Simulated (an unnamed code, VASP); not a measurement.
**MgMn2V4O12 in VASP and in the unnamed code**

File INCAR:

```
SYSTEM = MgMn2V4O12
  ALGO = Normal
  EDIFF = 1E-8
  ENCUT = 520
  GGA = PE
  ISIF = 2
  ISMEAR = -1
  ISPIN = 2
  KPAR = 4
  LASPH = .True.
  LCHARG = .False.
  LDAU = .True.
  LDAUJ = 0 0 0 0
  LDAUL = -1 2 2 -1
  LDAUPRINT = 1
  LDAUTYPE = 2
  LDAUU = 0 3.9 2.1 0
  LEFG = .True.
  LMAXMIX = 4
  LORBIT = 11
  LREAL = Auto
  LWAVE = .False.
  MAGMOM = 0 -4 4 -1 1 -1 1 0 0 0 0 0 0 0 0 0 0 0 0
  NBANDS = 95
  NELM = 150
  PREC = Accurate
  SIGMA = 0.02
```

Contents of KPOINTS:

```
k-points
0
Gamma
  4 4 4
  0 0 0
```

The input POSCAR:

```
MgMn2V4O12
1.0
    5.7855518286      0.0000000000      0.0000000000
    2.2449638977      6.7591071140      0.0000000000
    2.2459813552      0.5696815997      6.7390189944
Mg Mn V O
1 2 4 12
Direct
    0.7498130000      0.7383050000      0.2621150000
    0.7500670000      0.0926540000      0.9073980000
    0.2500740000      0.9155960000      0.0849030000
    0.8001610000      0.6055730000      0.8098210000
    0.3054040000      0.7946820000      0.6167280000
    0.6999400000      0.1920710000      0.3936670000
    0.1947780000      0.3843490000      0.2045910000
    0.6624480000      0.7942530000      0.9910760000
    0.7589370000      0.3803220000      0.9069790000
    0.1696720000      0.9649120000      0.7930850000
    0.6374220000      0.6871590000      0.5986710000
    0.7404250000      0.0971250000      0.6193680000
    0.1310840000      0.6207840000      0.6787660000
    0.8620850000      0.4039310000      0.3116860000
    0.3414980000      0.8800070000      0.3688220000
    0.3684880000      0.3222300000      0.3787430000
    0.8379260000      0.0090930000      0.2067350000
    0.1598150000      0.6320040000      0.1187850000
    0.3299630000      0.2071710000      0.0350970000
```

Input for the unnamed code:

```yaml
crystal:
  lattice:
    - [5.7855518286, 0.0, 0.0]
    - [2.2449638977, 6.759107114, 0.0]
    - [2.2459813552, 0.5696815997, 6.7390189944]
  atoms:
    - { symbol: Mg, position: [0.749813, 0.738305, 0.262115] }
    - { symbol: Mn, position: [0.750067, 0.092654, 0.907398], spin: -4.0 }
    - { symbol: Mn, position: [0.250074, 0.915596, 0.084903], spin: 4.0 }
    - { symbol: V, position: [0.800161, 0.605573, 0.809821], spin: -1.0 }
    - { symbol: V, position: [0.305404, 0.794682, 0.616728], spin: 1.0 }
    - { symbol: V, position: [0.69994, 0.192071, 0.393667], spin: -1.0 }
    - { symbol: V, position: [0.194778, 0.384349, 0.204591], spin: 1.0 }
    - { symbol: O, position: [0.662448, 0.794253, 0.991076] }
    - { symbol: O, position: [0.758937, 0.380322, 0.906979] }
    - { symbol: O, position: [0.169672, 0.964912, 0.793085] }
    - { symbol: O, position: [0.637422, 0.687159, 0.598671] }
    - { symbol: O, position: [0.740425, 0.097125, 0.619368] }
    - { symbol: O, position: [0.131084, 0.620784, 0.678766] }
    - { symbol: O, position: [0.862085, 0.403931, 0.311686] }
    - { symbol: O, position: [0.341498, 0.880007, 0.368822] }
    - { symbol: O, position: [0.368488, 0.32223, 0.378743] }
    - { symbol: O, position: [0.837926, 0.009093, 0.206735] }
    - { symbol: O, position: [0.159815, 0.632004, 0.118785] }
    - { symbol: O, position: [0.329963, 0.207171, 0.035097] }
magnetization:
  spin_polarized: true
kpoints:
  mp_grid: { grid: [4, 4, 4] }
scf:
  occupations: { method: fermi_dirac, width: 0.02 }
hamiltonian:
  xc: pbe
  pseudopotentials: { kind: paw }
  hubbard: [{ species: Mn, l: d, u_eff: 3.9 }, { species: V, l: d, u_eff: 2.1 }]
output:
  forces: true
  stress: true
  populations: true
  efg:
    quadrupole_moments_barn: { Mg: 0.1994, Mn: 0.33, V: -0.052, O: -0.02558 }
    contact_densities: true
```

Alike in both runs: task electric field gradients; functional PBE; k mesh 4 × 4 × 4; occupations fermi-dirac, width 0.02 eV; collinear spin; Hubbard terms Mn d U = 3.9 eV, V d U = 2.1 eV.

|  | VASP | unnamed code |
| --- | --- | --- |
| version | VASP 6.6.1 | unnamed code |
| potentials or method | VASP PAW PBE potentials, release 64 (Mg, Mn_pv, V_sv, O) | plane-wave PAW, scalar-relativistic |
| plane-wave cutoff (eV) | 520 | 420 |
| valence electrons in the cell | 152 | 164 |

```tsv
	VASP	unnamed code	unnamed code less VASP
gap on the k mesh at the Fermi level (eV)	0.94	0.95	+0.006
pressure (GPa)	-2.0	-3.3	-1.34
traceless stress, the component that is largest in VASP (GPa)	0.28	0.58	+0.293
rms of the force components (eV/Å)	0.177	0.358	+0.1812
net moment per atom (μB)	0.11	0.11	0.000
size of the moment on the site where the two differ most (μB)	4.57	4.09	-0.474
size of Vzz on the site where it differs most (V/Å²)	44.0	49.3	+5.31
```

Site moments also hang on the region over which each program counts them. The programs project onto different local orbitals, so the same U acts differently, and such runs can settle in different states. Atom by atom the forces differ by 0.184 eV/Å (rms over components). VASP's potentials hold 152 valence electrons a cell and the unnamed code's 164, so a difference there can come from the potentials and not from the codes. The unnamed code's warnings: seeded moment not kept.

Time and hardware:

- unnamed code: 9.0 min of wall time on 2 threads of an Arm Neoverse V2, started by `dft run input.yaml --threads 2 --pin off --max-ram 5120MiB --backend cpu --events-out ev --progress --plain --runs-dir out`.

Each time is that of a single run on a host shared with other jobs, which can slow it. A time includes anything else that the run computed. The unnamed code was a development build. These times show the scale of the cost.
